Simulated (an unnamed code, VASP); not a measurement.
**One calculation of MgO, two programs**

POSCAR

```
MgO
1.0
    3.4841042127      0.0000000000      0.0000000000
   -1.7420521064      3.0173227576      0.0000000000
    0.0000000000      0.0000000000      4.1438307197
Mg O
2 2
Direct
    0.6666666667      0.3333333333      0.7500000000
    0.3333333333      0.6666666667      0.2500000000
    0.6666666667      0.3333333333      0.2500000000
    0.3333333333      0.6666666667      0.7500000000
```

Contents of INCAR.step1:

```
SYSTEM = MgO
PREC = Accurate
ENCUT = 920
ISMEAR = 0
SIGMA = 0.05
LREAL = .False.
LASPH = .True.
NELM = 120
NBANDS = 24
GGA = PE
ALGO = Normal
EDIFF = 1E-5
LWAVE = .True.
LCHARG = .False.
GGA_COMPAT = .False.
```

The input INCAR.step2:

```
SYSTEM = MgO
PREC = Accurate
ENCUT = 920
EDIFF = 1E-6
ISMEAR = 0
SIGMA = 0.05
LREAL = .False.
LASPH = .True.
NELM = 120
ALGO = Normal
ISIF = 2
LWAVE = .False.
LCHARG = .False.
METAGGA = R2SCAN
LMIXTAU = .True.
NBANDS = 24
ISTART = 1
GGA_COMPAT = .False.
```

File KPOINTS:

```
Automatic mesh
0
Gamma
  6 6 6
  0 0 0
```

Input for the unnamed code:

```yaml
crystal:
  lattice:
    - [3.4841042127, 0.0, 0.0]
    - [-1.7420521064, 3.0173227576, 0.0]
    - [0.0, 0.0, 4.1438307197]
  atoms:
    - { symbol: Mg, position: [0.6666666667, 0.3333333333, 0.75] }
    - { symbol: Mg, position: [0.3333333333, 0.6666666667, 0.25] }
    - { symbol: O, position: [0.6666666667, 0.3333333333, 0.25] }
    - { symbol: O, position: [0.3333333333, 0.6666666667, 0.75] }
basis:
  ecutwfc: 500
kpoints:
  mp_grid: { grid: [6, 6, 6] }
hamiltonian:
  xc: r2scan
scf:
  occupations: { method: gaussian, width: 0.05 }
output:
  forces: true
  stress: true
  eigenvalues: true
  write_density: true
  write_potential: true
  elf: true
  volumetric_format: npy
```

Change from the starting cell: strain -0.0100 x Voigt [0, 0, 1, 0, 0, 0], atoms carried along.

Alike in both runs: task single point; functional r2SCAN; k mesh 6 × 6 × 6; occupations gaussian, width 0.05 eV; no spin polarisation.

|  | VASP | unnamed code |
| --- | --- | --- |
| version | VASP 6.6.1 | unnamed code |
| potentials or method | VASP PAW PBE potentials, release 64 (Mg_sv, O) | scalar-relativistic, plane waves, PAW |
| plane-wave cutoff (eV) | 920 | 500 |
| valence electrons in the cell | 32 | 32 |

```csv
,VASP,unnamed code,unnamed code less VASP
gap on the k mesh at the Fermi level (eV),4.16,4.16,-0.004
least direct gap on the mesh (eV),4.16,4.16,-0.004
pressure (GPa),2.1,1.5,-0.54
"traceless stress, the component that is largest in VASP (GPa)",1.44,1.39,-0.057
```

VASP's potentials were made for PBE, not for r2SCAN.

Cost of the runs:

|  | unnamed code | VASP |
| --- | --- | --- |
| wall time | 4.5 s | not given |
| run on | 1 thread | 1 core |
| processor | Arm Neoverse V2 | Intel Xeon Platinum 8259CL (Skylake/Cascade Lake) |
| launch command | `dft run input.yaml --threads 1 --pin off --max-ram 2560MiB --backend cpu --events-out ev --progress --plain --runs-dir out` | `mpirun -np 1 vasp_std > vasp.out` |

Each run was timed once on a host shared with other jobs, which can slow it. A run may also have computed things that aren't shown. The unnamed code was a development build. These times show the scale of the cost.
